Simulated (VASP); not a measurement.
# MgB2 (P6/mmm) in VASP: single point with PBE

Aim: the single point of MgB2 with PBE.

All numbers are computed with VASP 6.6.1; they aren't measurements. Logs are shortened: lines on timing, memory, paths and dates and some standing lists are left out, and cuts for length are marked.

## Step 1: The cell of the first run

Symmetry: P6/mmm, No. 191, hexagonal system. The conventional cell has a = 3.073 Å, b = 3.073 Å, c = 3.533 Å, α = 90.00°, β = 90.00°, γ = 120.00°. Within 3.3 Å of Mg (site symmetry 6/mmm) lie 12 B at 2.50 Å and 6 Mg at 3.07 Å. B (site symmetry -6m2) has 3 B at 1.77 Å within 2.4 Å.

## Step 2: Single point, PBE

Input file INCAR:

```
PREC = Accurate
ENCUT = 600
EDIFF = 1E-6
ISMEAR = 0
SIGMA = 0.1
LREAL = False
LASPH = True
NELM = 120
ALGO = Normal
ISIF = 2
LWAVE = False
LCHARG = True
GGA = PE
LELF = True
LVHAR = True
NBANDS = 11
GGA_COMPAT = False
```

Input file KPOINTS:

```
regular mesh
0
Gamma
  15 15 12
```

Input file POSCAR:

```
MgB2
1.0
    3.0728412471      0.0000000000      0.0000000000
   -1.5364206236      2.6611585818      0.0000000000
    0.0000000000      0.0000000000      3.5330400534
Mg B
1 2
Direct
    0.0000000000      0.0000000000      0.0000000000
    0.3333333333      0.6666666667      0.5000000000
    0.6666666667      0.3333333333      0.5000000000
```

Potentials or basis: VASP PAW PBE potentials, release 64 (Mg, B).

Started as:

```bash
$ cat potpaw_PBE.64/Mg/POTCAR potpaw_PBE.64/B/POTCAR > POTCAR
$ mpirun -np 1 vasp_std > vasp.out
```

OUTCAR:

```text
PREC = Accurate
   ENCUT = 600
   EDIFF = 1E-6
   ISMEAR = 0
   LREAL = False
   LASPH = True
   NELM = 120
   ISIF = 2
   GGA = PE

 ion  position               nearest neighbor table
   1  0.000  0.000  0.000-   2 2.50   3 2.50   2 2.50   3 2.50   3 2.50   3 2.50   2 2.50   2 2.50
                             3 2.50   3 2.50   2 2.50   2 2.50
   2  0.333  0.667  0.500-   3 1.77   3 1.77   3 1.77   1 2.50   1 2.50   1 2.50   1 2.50   1 2.50
                             1 2.50
   3  0.667  0.333  0.500-   2 1.77   2 1.77   2 1.77   1 2.50   1 2.50   1 2.50   1 2.50   1 2.50
                             1 2.50

  LATTYP: Found a hexagonal cell.
 ALAT       =     3.0728412471
 C/A-ratio  =     1.1497632872

  Lattice vectors:

 A1 = (   3.0728412471,   0.0000000000,   0.0000000000)
 A2 = (  -1.5364206236,   2.6611585818,   0.0000000000)
 A3 = (   0.0000000000,   0.0000000000,   3.5330400534)

Analysis of symmetry for initial positions (statically):
=====================================================================
 Subroutine PRICEL returns:
 Original cell was already a primitive cell.

 Routine SETGRP: Setting up the symmetry group for a
 hexagonal supercell.

 Subroutine GETGRP returns: Found 24 space group operations
 (whereof 24 operations were pure point group operations)
 out of a pool of 24 trial point group operations.

The static configuration has the point symmetry D_6h.

Analysis of symmetry for dynamics (positions and initial velocities):
=====================================================================
 Subroutine PRICEL returns:
 Original cell was already a primitive cell.

 Routine SETGRP: Setting up the symmetry group for a
 hexagonal supercell.

 Subroutine GETGRP returns: Found 24 space group operations
 (whereof 24 operations were pure point group operations)
 out of a pool of 24 trial point group operations.

The dynamic configuration has the point symmetry D_6h.

 Subroutine INISYM returns: Found 24 space group operations
 (whereof 24 operations are pure point group operations),
 and found     1 'primitive' translations

----------------------------------------------------------------------------------------

                                     Primitive cell

  volume of cell :      28.8908

  direct lattice vectors                    reciprocal lattice vectors
     3.072841247  0.000000000  0.000000000     0.325431716  0.187888089  0.000000000
    -1.536420624  2.661158582  0.000000000     0.000000000  0.375776178  0.000000000
     0.000000000  0.000000000  3.533040053     0.000000000  0.000000000  0.283042362

  length of vectors
     3.072841247  3.072841247  3.533040053     0.375776178  0.375776178  0.283042362

  position of ions in fractional coordinates (direct lattice)
     0.000000000  0.000000000  0.000000000
     0.333333333  0.666666667  0.500000000
     0.666666667  0.333333333  0.500000000

  ion indices of the primitive-cell ions
   primitive index   ion index
                 1           1
                 2           2
                 3           3

----------------------------------------------------------------------------------------

 KPOINTS: regular mesh

Automatic generation of k-mesh.
 Grid dimensions read from file:
 generate k-points for:   15   15   12

 Generating k-lattice:

  Cartesian coordinates                     Fractional coordinates (reciprocal lattice)
     0.021695448  0.012525873  0.000000000     0.066666667 -0.000000000  0.000000000
     0.000000000  0.025051745  0.000000000     0.000000000  0.066666667  0.000000000
     0.000000000  0.000000000  0.023586863     0.000000000  0.000000000  0.083333333

  Length of vectors
     0.025051745  0.025051745  0.023586863

  Shift w.r.t. Gamma in fractional coordinates (k-lattice)
     0.000000000  0.000000000  0.000000000

 Subroutine IBZKPT returns following result:
 ===========================================

 Found    189 irreducible k-points:

 Following reciprocal coordinates:
            Coordinates               Weight
  0.000000  0.000000  0.000000      1.000000
  0.066667  0.000000  0.000000      6.000000
  0.133333  0.000000  0.000000      6.000000
  0.200000  0.000000  0.000000      6.000000
  0.266667  0.000000  0.000000      6.000000
  0.333333  0.000000  0.000000      6.000000
[... 16 lines left out ...]
  0.333333  0.200000  0.000000     12.000000
  0.400000  0.200000  0.000000      6.000000
 [... further k-points ...]
   k-points           NKPTS =    189   k-points in BZ     NKDIM =    189   number of bands    NBANDS=     11
   number of dos      NEDOS =    301   number of ions     NIONS =      3
   total plane-waves  NPLWV =  21952
   dimension x,y,z NGX =    28 NGY =   28 NGZ =   28
   dimension x,y,z NGXF=    56 NGYF=   56 NGZF=   56
   ions per type =               1   2
   NGX,Y,Z   is equivalent  to a cutoff of  15.15, 15.15, 13.18 a.u.
   NGXF,Y,Z  is equivalent  to a cutoff of  30.30, 30.30, 26.35 a.u.
 SYSTEM =  unknown system
   PREC   = accura    normal or accurate (medium, high low for compatibility)
   ISTART =      0    job   : 0-new  1-cont  2-samecut
   ICHARG =      2    charge: 1-file 2-atom 10-const
   ISPIN  =      1    spin polarized calculation?
   LNONCOLLINEAR =      F non collinear calculations
   LSORBIT =      F    spin-orbit coupling
   LASPH  =      T    aspherical Exc in radial PAW
   ENCUT  =  600.0 eV  44.10 Ry    6.64 a.u.   6.14  6.14  7.06*2*pi/ulx,y,z
   NELM   =    120;   NELMIN=  2; NELMDL= -5     # of ELM steps
   EDIFF  = 0.1E-05   stopping-criterion for ELM
   LREAL  =      F    real-space projection
   EDIFFG = 0.1E-04   stopping-criterion for IOM
   NSW    =      0    number of steps for IOM
   IBRION =     -1    ionic relax: 0-MD 1-quasi-New 2-CG
   NFREE  =      0    steps in history (QN), initial steepest desc. (CG)
   ISIF   =      2    stress and relaxation
   ISYM   =      2    0-nonsym 1-usesym 2-fastsym
   POTIM  = 0.5000    time-step for ionic-motion
   TEBEG  =    0.0;   TEEND  =   0.0 temperature during run
   PSTRESS=    0.0 pullay stress
   NELECT =       8.0000    total number of electrons
   NUPDOWN=      -1.0000    fix difference up-down
   EMIN   =  10.00;   EMAX   =-10.00  energy-range for DOS
   EFERMI =   0.00;   METHOD = LEGACY
   ISMEAR =     0;   SIGMA  =   0.10  broadening in eV -4-tet -1-fermi 0-gaus
   EFERMI_NEDOS =   21; number of points for ismear=-14 and -15
   IALGO  =     38    algorithm
   IMIX   =      4    mixing-type and parameters
     AMIX     =   0.40;   BMIX     =  1.00
     AMIX_MAG =   1.60;   BMIX_MAG =  1.00
  volume/ion in A,a.u.               =       9.63        64.99
  Fermi-wavevector in a.u.,A,eV,Ry     =   1.067051  2.016433 15.491552  1.138597
  Thomas-Fermi vector in A             =   2.202655
   LORBIT       =      0    0 simple, 1 ext, 2 COOP (PROOUT), +10 PAW based schemes
   GGA     = PE    functional components
   LHFCALC =     F    Hartree Fock is set to
   AEXX    =    0.0000 exact exchange contribution
   IVDW    =     0    specifies the selected vdW correction
   LEPSILON=     F    determine dielectric tensor
   LRPA    =     F    only Hartree local field effects (RPA)
 non-spin polarized calculation
 Gauss-broadening in eV      SIGMA  =   0.10
  energy-cutoff  :      600.00
  volume of cell :       28.89
 maximum number of plane-waves:       976
 NGX is ok and might be reduce to    28

 number of electron       8.0000000 magnetization

 Free energy of the ion-electron system (eV)
  ---------------------------------------------------
  ext. energy  EPLUGINS =         0.00000000
  ---------------------------------------------------
  free energy    TOTEN  =       -15.32711292 eV

  energy without entropy =      -15.32340760  energy(sigma->0) =      -15.32526026

 E-fermi :   5.2898     XC(G=0): -10.9285

 val. band max:        5.2814045794   @ k =   0.0667   0.0667   0.2500
 cond. band min:       5.2903341327   @ k =   0.0667   0.0000   0.0000
 fundamental gap:      0.0089295533
 Fermi energy:         5.2897973978

 k-point     1 :       0.0000    0.0000    0.0000
  band No.  band energies     occupation
      1      -7.1503      2.00000
      2       2.2858      2.00000
      3       5.6935      0.00000
      4       5.6935      0.00000
      5       6.8568      0.00000
      6      11.6881      0.00000
      7      11.6881      0.00000
      8      13.5393      0.00000
      9      15.3151      0.00000
     10      18.0919      0.00000
     11      21.4654      0.00000

 k-point     2 :       0.0667    0.0000    0.0000
  band No.  band energies     occupation
      1      -7.0726      2.00000
      2       2.3619      2.00000
      3       5.2903      0.99394
      4       5.5044      0.00241
      5       6.9266      0.00000
      6      11.6409      0.00000
      7      12.0346      0.00000
      8      13.7048      0.00000
      9      15.0326      0.00000
     10      18.4874      0.00000
     11      21.0719      0.00000

 k-point     3 :       0.1333    0.0000    0.0000
  band No.  band energies     occupation
      1      -6.8401      2.00000
      2       2.5892      2.00000
      3       4.2767      2.00000
      4       5.0473      1.99940
      5       7.1429      0.00000
      6      11.3955      0.00000
      7      12.9595      0.00000
      8      14.1711      0.00000
      9      14.2483      0.00000
     10      19.5291      0.00000
     11      20.2784      0.00000
[... 267 lines left out ...]
 k-point    23 :       0.3333    0.2000    0.0000
  band No.  band energies     occupation
      1      -3.4936      2.00000
      2      -1.2835      2.00000
      3       0.9841      2.00000
      4       5.6525      0.00000
      5       8.4887      0.00000
      6      10.3138      0.00000
      7      11.7200      0.00000
      8      13.4667      0.00000
      9      14.9708      0.00000
     10      17.1470      0.00000
     11      18.1419      0.00000

 k-point    24 :       0.4000    0.2000    0.0000
  band No.  band energies     occupation
      1      -2.7775      2.00000
      2      -2.0960      2.00000
      3       0.8899      2.00000
      4       6.0496      0.00000
      5       8.0084      0.00000
      6      10.8817      0.00000
      7      11.2426      0.00000
      8      13.3913      0.00000
      9      14.8202      0.00000
     10      17.1495      0.00000
     11      19.1364      0.00000

 [... further k-points ...]

------------------------ aborting loop because EDIFF is reached ----------------------------------------

  FORCE on cell =-STRESS in cart. coord.  units (eV):
  Direction    XX          YY          ZZ          XY          YZ          ZX
  --------------------------------------------------------------------------------------
  -------------------------------------------------------------------------------------
  Total       -0.0396655     -0.0396655     -0.0850268      0.0000000      0.0000000     -0.0000000
  in kB       -2.1997025     -2.1997025     -4.7152718      0.0000000      0.0000000     -0.0000000
  external PRESSURE =      -3.0382256 kB  Pullay stress =       0.0000000 kB

 VOLUME and BASIS-vectors are now :
 -----------------------------------------------------------------------------
  energy-cutoff  :      600.00
  volume of cell :       28.89
      direct lattice vectors                 reciprocal lattice vectors
     3.072841247  0.000000000  0.000000000     0.325431716  0.187888089  0.000000000
    -1.536420624  2.661158582  0.000000000     0.000000000  0.375776178  0.000000000
     0.000000000  0.000000000  3.533040053     0.000000000  0.000000000  0.283042362

 POSITION                                       TOTAL-FORCE (eV/Angst)
 -----------------------------------------------------------------------------------
      0.00000      0.00000      0.00000        -0.000000     -0.000000      0.000000
     -0.00000      1.77411      1.76652         0.000000     -0.000000     -0.000000
      1.53642      0.88705      1.76652         0.000000      0.000000      0.000000
 -----------------------------------------------------------------------------------
    total drift:                                0.000000      0.000000     -0.000000

  FREE ENERGIE OF THE ION-ELECTRON SYSTEM (eV)
  ---------------------------------------------------
  free  energy   TOTEN  =       -15.3271129187 eV

  energy  without entropy=      -15.3234075967  energy(sigma->0) =      -15.32526026
```

It took 66 s on 1 thread of Intel Xeon 8481C, shared host; peak memory 0.21 GiB.

What came out:

```yaml
Free_energy: -15.3271 eV
Pressure: -0.3 GPa
Band_gap_on_the_k_mesh: zero (bands 4 and 5 overlap by 3.77 eV)
```
